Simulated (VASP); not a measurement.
Runs of VASP 6.6.1 on BAs. The structure is that of space group P-6m2 (No. 187), or close to it. The cells are those of the table. 

```csv
task,level,cell,k mesh,cutoff (eV),smearing,grid for exact exchange (PRECFOCK),share of exact exchange,screening parameter,gap on the mesh (eV)
single point,r2SCAN,"a = 3.366, b = 3.366, c = 24.600 Å, angles 90.0, 90.0, 120.0°, 2 atoms",12 × 12 × 1,460,fermi-dirac 0.02 eV,-,-,-,0.98
single point,HSE06,"a = 3.363, b = 3.363, c = 24.600 Å, angles 90.0, 90.0, 120.0°, 2 atoms",6 × 6 × 1,420,fermi-dirac 0.02 eV,Normal,0.25,0.2079 1/Å,1.16
single point,PBE,"a = 3.383, b = 3.383, c = 24.600 Å, angles 90.0, 90.0, 120.0°, 2 atoms",12 × 12 × 1,420,fermi-dirac 0.02 eV,-,-,-,(a)
relaxation of cell and atoms,PBEsol,"relaxed from a = 3.383, b = 3.383, c = 24.600 Å, angles 90.0, 90.0, 120.0°, 2 atoms",12 × 12 × 1,500,fermi-dirac 0.02 eV,-,-,-,0.74
single point,HSE06,"a = 3.366, b = 3.366, c = 24.600 Å, angles 90.0, 90.0, 120.0°, 2 atoms",6 × 6 × 1,420,gaussian 0.01 eV,Normal,0.25,0.2079 1/Å,1.16
single point,r2SCAN,"a = 3.366, b = 3.366, c = 24.600 Å, angles 90.0, 90.0, 120.0°, 2 atoms",12 × 12 × 1,460,gaussian 0.01 eV,-,-,-,0.98
```

Alike in all rows: potentials or basis VASP PAW PBE potentials, release 64 (B, As); no spin polarisation.

Q: Fill in the values left out.

A: (a) 0.75.

Caveats: semilocal functionals underestimate gaps, and a narrow one can read as zero (at least some runs); the relaxation moved the vacuum too, so the length across it says nothing of the material (at least some runs).

A k mesh can miss the band edges, and the runs leave out spin-orbit coupling on As.

Wall time of the runs with 2 atoms in the input: PBE single point, 65 s; r2SCAN single point (2 runs), 1.8 to 3.8 min each; PBEsol cell relaxation, 3.7 min; HSE06 single point (2 runs), 2 to 9 min each. They ran on one MPI rank of Intel Xeon (Emerald Rapids) or Intel Xeon 8481C. Launch command: `mpirun -np 1 vasp_std > vasp.out`. This isn't a like-for-like benchmark. The hosts were shared, so the times are rough.
